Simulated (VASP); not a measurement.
# Eu (Im-3m) in VASP: single point with r2SCAN

Aim: the single point of Eu with r2SCAN.

Program: VASP 6.6.1. These are calculated values, not measurements. Logs are shortened: lines on timing, memory, paths and dates and some standing lists are left out, and cuts for length are marked.

### 1 The cell of the first run

Symmetry: Im-3m, No. 229, cubic system. Conventional cell: a = 4.454 Å, b = 4.454 Å, c = 4.454 Å, α = 90.00°, β = 90.00°, γ = 90.00°. Within 5.1 Å of Eu (site symmetry m-3m) lie 14 Eu at 3.86 to 4.45 Å.

### 2 Single point, r2SCAN, collinear spin, ferromagnetic start

File POSCAR:

```
Eu
1.0
   -2.2271081328      2.2271081328      2.2271081328
    2.2271081328     -2.2271081328      2.2271081328
    2.2271081328      2.2271081328     -2.2271081328
Eu
1
Direct
    0.0000000000      0.0000000000      0.0000000000
```

File INCAR.step1:

```
ALGO = Normal
EDIFF = 1E-4
ENCUT = 520
GGA = PE
ISMEAR = -1
ISPIN = 2
LASPH = T
LCHARG = F
LMAXMIX = 6
LREAL = F
LWAVE = T
MAGMOM = 7
NBANDS = 18
NELM = 150
PREC = Accurate
SIGMA = 0.05
```

File INCAR.step2:

```
ALGO = Normal
EDIFF = 1E-7
ENCUT = 520
ISIF = 2
ISMEAR = -1
ISPIN = 2
ISTART = 1
LASPH = T
LCHARG = F
LMAXMIX = 6
LMIXTAU = T
LORBIT = 11
LREAL = F
LWAVE = F
MAGMOM = 7
METAGGA = R2SCAN
NBANDS = 18
NELM = 150
PREC = Accurate
SIGMA = 0.05
```

File KPOINTS:

```
k-points
0
Gamma
  16 16 16
```

Potentials or basis: VASP PAW PBE potentials, release 64 (Eu).

The run is started by

```
$ cat potpaw_PBE.64/Eu/POTCAR > POTCAR
$ cp INCAR.step1 INCAR
$ mpirun -np 1 vasp_std > vasp.out
$ cp INCAR.step2 INCAR
$ mpirun -np 1 vasp_std > vasp.out
```

OUTCAR:

```text
EDIFF = 1E-7
   ENCUT = 520
   ISIF = 2
   ISMEAR = -1
   ISPIN = 2
   ISTART = 1
   LASPH = T
   LORBIT = 11
   LREAL = F
   METAGGA = R2SCAN
   NELM = 150
   PREC = Accurate

 ion  position               nearest neighbor table
   1  0.000  0.000  0.000-

  LATTYP: Found a body centered cubic cell.
 ALAT       =     4.4542162656

  Lattice vectors:

 A1 = (  -2.2271081328,   2.2271081328,   2.2271081328)
 A2 = (   2.2271081328,  -2.2271081328,   2.2271081328)
 A3 = (   2.2271081328,   2.2271081328,  -2.2271081328)

Analysis of symmetry for initial positions (statically):
=====================================================================
 Subroutine PRICEL returns:
 Original cell was already a primitive cell.

 Routine SETGRP: Setting up the symmetry group for a
 body centered cubic supercell.

 Subroutine GETGRP returns: Found 48 space group operations
 (whereof 48 operations were pure point group operations)
 out of a pool of 48 trial point group operations.

The static configuration has the point symmetry O_h .

Analysis of symmetry for dynamics (positions and initial velocities):
=====================================================================
 Subroutine PRICEL returns:
 Original cell was already a primitive cell.

 Routine SETGRP: Setting up the symmetry group for a
 body centered cubic supercell.

 Subroutine GETGRP returns: Found 48 space group operations
 (whereof 48 operations were pure point group operations)
 out of a pool of 48 trial point group operations.

The dynamic configuration has the point symmetry O_h .

Analysis of structural, dynamic, and magnetic symmetry:
=====================================================================
 Subroutine PRICEL returns:
 Original cell was already a primitive cell.

 Routine SETGRP: Setting up the symmetry group for a
 body centered cubic supercell.

 Subroutine GETGRP returns: Found 48 space group operations
 (whereof 48 operations were pure point group operations)
 out of a pool of 48 trial point group operations.

The overall configuration has the point symmetry O_h .

 Subroutine INISYM returns: Found 48 space group operations
 (whereof 48 operations are pure point group operations),
 and found     1 'primitive' translations

----------------------------------------------------------------------------------------

                                     Primitive cell

  volume of cell :      44.1859

  direct lattice vectors                    reciprocal lattice vectors
    -2.227108133  2.227108133  2.227108133     0.000000000  0.224506387  0.224506387
     2.227108133 -2.227108133  2.227108133     0.224506387  0.000000000  0.224506387
     2.227108133  2.227108133 -2.227108133     0.224506387  0.224506387  0.000000000

  length of vectors
     3.857464440  3.857464440  3.857464440     0.317499977  0.317499977  0.317499977

  position of ions in fractional coordinates (direct lattice)
     0.000000000  0.000000000  0.000000000

  ion indices of the primitive-cell ions
   primitive index   ion index
                 1           1

----------------------------------------------------------------------------------------

 KPOINTS: k-points

Automatic generation of k-mesh.
 Grid dimensions read from file:
 generate k-points for:   16   16   16

 Generating k-lattice:

  Cartesian coordinates                     Fractional coordinates (reciprocal lattice)
     0.000000000  0.014031649  0.014031649     0.062500000  0.000000000  0.000000000
     0.014031649  0.000000000  0.014031649     0.000000000  0.062500000  0.000000000
     0.014031649  0.014031649  0.000000000     0.000000000  0.000000000  0.062500000

  Length of vectors
     0.019843749  0.019843749  0.019843749

  Shift w.r.t. Gamma in fractional coordinates (k-lattice)
     0.000000000  0.000000000  0.000000000

 Subroutine IBZKPT returns following result:
 ===========================================

 Found    145 irreducible k-points:

 Following reciprocal coordinates:
            Coordinates               Weight
  0.000000  0.000000  0.000000      1.000000
  0.062500  0.000000  0.000000     12.000000
  0.125000  0.000000  0.000000     12.000000
  0.187500  0.000000  0.000000     12.000000
  0.250000  0.000000  0.000000     12.000000
  0.312500  0.000000  0.000000     12.000000
[... 16 lines left out ...]
  0.187500  0.187500  0.000000     24.000000
  0.250000  0.187500  0.000000     48.000000
 [... further k-points ...]
   k-points           NKPTS =    145   k-points in BZ     NKDIM =    145   number of bands    NBANDS=     18
   number of dos      NEDOS =    301   number of ions     NIONS =      1
   total plane-waves  NPLWV =  27000
   dimension x,y,z NGX =    30 NGY =   30 NGZ =   30
   dimension x,y,z NGXF=    60 NGYF=   60 NGZF=   60
   ions per type =               1
   NGX,Y,Z   is equivalent  to a cutoff of  12.93, 12.93, 12.93 a.u.
   NGXF,Y,Z  is equivalent  to a cutoff of  25.86, 25.86, 25.86 a.u.
 SYSTEM =  unknown system
   PREC   = accura    normal or accurate (medium, high low for compatibility)
   ISTART =      1    job   : 0-new  1-cont  2-samecut
   ICHARG =      0    charge: 1-file 2-atom 10-const
   ISPIN  =      2    spin polarized calculation?
   LNONCOLLINEAR =      F non collinear calculations
   LSORBIT =      F    spin-orbit coupling
   LASPH  =      T    aspherical Exc in radial PAW
   ENCUT  =  520.0 eV  38.22 Ry    6.18 a.u.   7.17  7.17  7.17*2*pi/ulx,y,z
   NELM   =    150;   NELMIN=  2; NELMDL=  0     # of ELM steps
   EDIFF  = 0.1E-06   stopping-criterion for ELM
   LREAL  =      F    real-space projection
   EDIFFG = 0.1E-05   stopping-criterion for IOM
   NSW    =      0    number of steps for IOM
   IBRION =     -1    ionic relax: 0-MD 1-quasi-New 2-CG
   NFREE  =      0    steps in history (QN), initial steepest desc. (CG)
   ISIF   =      2    stress and relaxation
   ISYM   =      2    0-nonsym 1-usesym 2-fastsym
   POTIM  = 0.5000    time-step for ionic-motion
   TEBEG  =    0.0;   TEEND  =   0.0 temperature during run
   PSTRESS=    0.0 pullay stress
   NELECT =      17.0000    total number of electrons
   NUPDOWN=      -1.0000    fix difference up-down
   EMIN   =  10.00;   EMAX   =-10.00  energy-range for DOS
   EFERMI =   0.00;   METHOD = LEGACY
   ISMEAR =    -1;   SIGMA  =   0.05  broadening in eV -4-tet -1-fermi 0-gaus
   EFERMI_NEDOS =   21; number of points for ismear=-14 and -15
   IALGO  =     38    algorithm
   IMIX   =      4    mixing-type and parameters
     AMIX     =   0.40;   BMIX     =  1.00
     AMIX_MAG =   1.60;   BMIX_MAG =  1.00
  volume/ion in A,a.u.               =      44.19       298.18
  Fermi-wavevector in a.u.,A,eV,Ry     =   1.190684  2.250066 19.289365  1.417728
  Thomas-Fermi vector in A             =   2.326763
   LORBIT       =     11    0 simple, 1 ext, 2 COOP (PROOUT), +10 PAW based schemes
   METAGGA = R2SCAN    functional components
   LHFCALC =     F    Hartree Fock is set to
   AEXX    =    0.0000 exact exchange contribution
   IVDW    =     0    specifies the selected vdW correction
   LEPSILON=     F    determine dielectric tensor
   LRPA    =     F    only Hartree local field effects (RPA)
 spin polarized calculation
  energy-cutoff  :      520.00
  volume of cell :       44.19
 maximum number of plane-waves:      1208
 NGX is ok and might be reduce to    30

 number of electron      16.9999996 magnetization       7.7946049

 Free energy of the ion-electron system (eV)
  ---------------------------------------------------
  ext. energy  EPLUGINS =         0.00000000
  ---------------------------------------------------
  free energy    TOTEN  =       -39.66837653 eV

  energy without entropy =      -39.65383799  energy(sigma->0) =      -39.66110726

 E-fermi :   1.9544     XC(G=0):  -9.0655

 val. band max:        1.9539793835   @ k =   0.3750   0.1875   0.0625
 cond. band min:       1.9574878732   @ k =   0.3125   0.3125   0.0000
 fundamental gap:      0.0035084896
 Fermi energy:         1.9544190598

 spin component 1

 k-point     1 :       0.0000    0.0000    0.0000
  band No.  band energies     occupation
      1     -41.2322      1.00000
      2     -19.2184      1.00000
      3     -19.2184      1.00000
      4     -19.2184      1.00000
      5      -2.9198      1.00000
      6       1.3257      1.00000
[... 10 lines left out ...]
     17       5.4468      0.00000
     18      11.3629      0.00000

 k-point     2 :       0.0625    0.0000    0.0000
  band No.  band energies     occupation
      1     -41.2311      1.00000
      2     -19.2340      1.00000
      3     -19.2232      1.00000
      4     -19.2185      1.00000
      5      -2.8293      1.00000
      6       1.3247      1.00000
[... 10 lines left out ...]
     17       5.4499      0.00000
     18      11.4516      0.00000

 k-point     3 :       0.1250    0.0000    0.0000
  band No.  band energies     occupation
      1     -41.2279      1.00000
      2     -19.2783      1.00000
      3     -19.2367      1.00000
      4     -19.2188      1.00000
      5      -2.5648      1.00000
      6       1.3216      1.00000
[... 10 lines left out ...]
     17       5.4656      0.00000
     18      11.6482      0.00000

 k-point     4 :       0.1875    0.0000    0.0000
  band No.  band energies     occupation
      1     -41.2230      1.00000
      2     -19.3435      1.00000
      3     -19.2569      1.00000
      4     -19.2193      1.00000
      5      -2.1476      1.00000
      6       1.3165      1.00000
[... 375 lines left out ...]
      4     -19.2415      1.00000
      5       0.2561      1.00000
      6       1.2675      1.00000
[... 10 lines left out ...]
     17       7.9578      0.00000
     18       8.6276      0.00000

 k-point    23 :       0.1875    0.1875    0.0000
  band No.  band energies     occupation
      1     -41.2103      1.00000
      2     -19.4846      1.00000
      3     -19.3102      1.00000
      4     -19.2464      1.00000
      5      -0.8465      1.00000
      6       1.2864      1.00000
[... 10 lines left out ...]
     17       6.2170      0.00000
     18      10.2696      0.00000

 k-point    24 :       0.2500    0.1875    0.0000
  band No.  band energies     occupation
      1     -41.2058      1.00000
      2     -19.5238      1.00000
      3     -19.3424      1.00000
      4     -19.2515      1.00000
      5      -0.2748      1.00000
      6       1.2735      1.00000
[... 10 lines left out ...]
     17       6.9025      0.00000
     18       9.5008      0.00000

 [... further k-points ...]

 spin component 2

 k-point     1 :       0.0000    0.0000    0.0000
  band No.  band energies     occupation
      1     -37.4578      1.00000
      2     -16.4822      1.00000
      3     -16.4822      1.00000
      4     -16.4822      1.00000
      5      -1.1919      1.00000
      6       5.1836      0.00000
[... 10 lines left out ...]
     17       8.0764      0.00000
     18      13.1414      0.00000

 k-point     2 :       0.0625    0.0000    0.0000
  band No.  band energies     occupation
      1     -37.4563      1.00000
      2     -16.5019      1.00000
      3     -16.4883      1.00000
      4     -16.4822      1.00000
      5      -1.0993      1.00000
      6       5.0930      0.00000
[... 10 lines left out ...]
     17       8.0802      0.00000
     18      13.2177      0.00000

 k-point     3 :       0.1250    0.0000    0.0000
  band No.  band energies     occupation
      1     -37.4519      1.00000
      2     -16.5576      1.00000
      3     -16.5058      1.00000
      4     -16.4823      1.00000
      5      -0.8298      1.00000
      6       4.8639      0.00000
[... 10 lines left out ...]
     17       8.0930      0.00000
     18      13.3950      0.00000

 k-point     4 :       0.1875    0.0000    0.0000
  band No.  band energies     occupation
      1     -37.4454      1.00000
      2     -16.6393      1.00000
      3     -16.5316      1.00000
      4     -16.4825      1.00000
      5      -0.4098      1.00000
      6       4.5596      0.00000
[... 375 lines left out ...]
      4     -16.5094      1.00000
      5       1.7558      0.98154
      6       3.6451      0.00000
[... 10 lines left out ...]
     17       9.6762      0.00000
     18      10.4563      0.00000

 k-point    23 :       0.1875    0.1875    0.0000
  band No.  band energies     occupation
      1     -37.4284      1.00000
      2     -16.8158      1.00000
      3     -16.5985      1.00000
      4     -16.5166      1.00000
      5       0.8709      1.00000
      6       3.6959      0.00000
[... 10 lines left out ...]
     17       8.4390      0.00000
     18      12.1343      0.00000

 k-point    24 :       0.2500    0.1875    0.0000
  band No.  band energies     occupation
      1     -37.4223      1.00000
      2     -16.8645      1.00000
      3     -16.6392      1.00000
      4     -16.5229      1.00000
      5       1.4074      0.99998
      6       3.4643      0.00000
[... 10 lines left out ...]
     17       8.8518      0.00000
     18      11.3757      0.00000

 [... further k-points ...]

------------------------ aborting loop because EDIFF is reached ----------------------------------------

  FORCE on cell =-STRESS in cart. coord.  units (eV):
  Direction    XX          YY          ZZ          XY          YZ          ZX
  --------------------------------------------------------------------------------------
  -------------------------------------------------------------------------------------
  Total       -0.1118797     -0.1118797     -0.1118797      0.0000000      0.0000000      0.0000000
  in kB       -4.0567472     -4.0567472     -4.0567472      0.0000000      0.0000000      0.0000000
  external PRESSURE =      -4.0567472 kB  Pullay stress =       0.0000000 kB

 VOLUME and BASIS-vectors are now :
 -----------------------------------------------------------------------------
  energy-cutoff  :      520.00
  volume of cell :       44.19
      direct lattice vectors                 reciprocal lattice vectors
    -2.227108133  2.227108133  2.227108133     0.000000000  0.224506387  0.224506387
     2.227108133 -2.227108133  2.227108133     0.224506387  0.000000000  0.224506387
     2.227108133  2.227108133 -2.227108133     0.224506387  0.224506387  0.000000000

 POSITION                                       TOTAL-FORCE (eV/Angst)
 -----------------------------------------------------------------------------------
      0.00000      0.00000      0.00000        -0.000000      0.000000     -0.000000
 -----------------------------------------------------------------------------------
    total drift:                               -0.000000     -0.000000      0.000000

  FREE ENERGIE OF THE ION-ELECTRON SYSTEM (eV)
  ---------------------------------------------------
  free  energy   TOTEN  =       -39.6683765254 eV

  energy  without entropy=      -39.6538379911  energy(sigma->0) =      -39.66110726

 total charge

# of ion       s       p       d       f       tot
--------------------------------------------------
    1        2.080   5.764   0.268   6.679  14.792

 magnetization (x)

# of ion       s       p       d       f       tot
--------------------------------------------------
    1       -0.010  -0.148   0.194   6.678   6.714
```

Run time: 26 min. Hardware: 1 thread of Intel Xeon Platinum 8259CL at 2.50GHz (Skylake/Cascade Lake), shared host; peak memory 0.35 GiB.

What came out:

| Item | Value |
| --- | --- |
| Free energy | -39.6684 eV |
| Pressure | -0.4 GPa |
| Net moment | 7.79 μB per cell |
| Site moments | Eu +6.71 μB |
| Valence electrons inside the program's atomic spheres | Eu 14.79 |

Caveat: the PAW data sets were made with another functional, which shifts forces and pressure a little; spin-orbit coupling is left out, which moves the levels of the heavy elements; semilocal functionals describe open f shells poorly, which spoils levels, moments and volumes. The state reached can hang on the start; a lower one may exist.
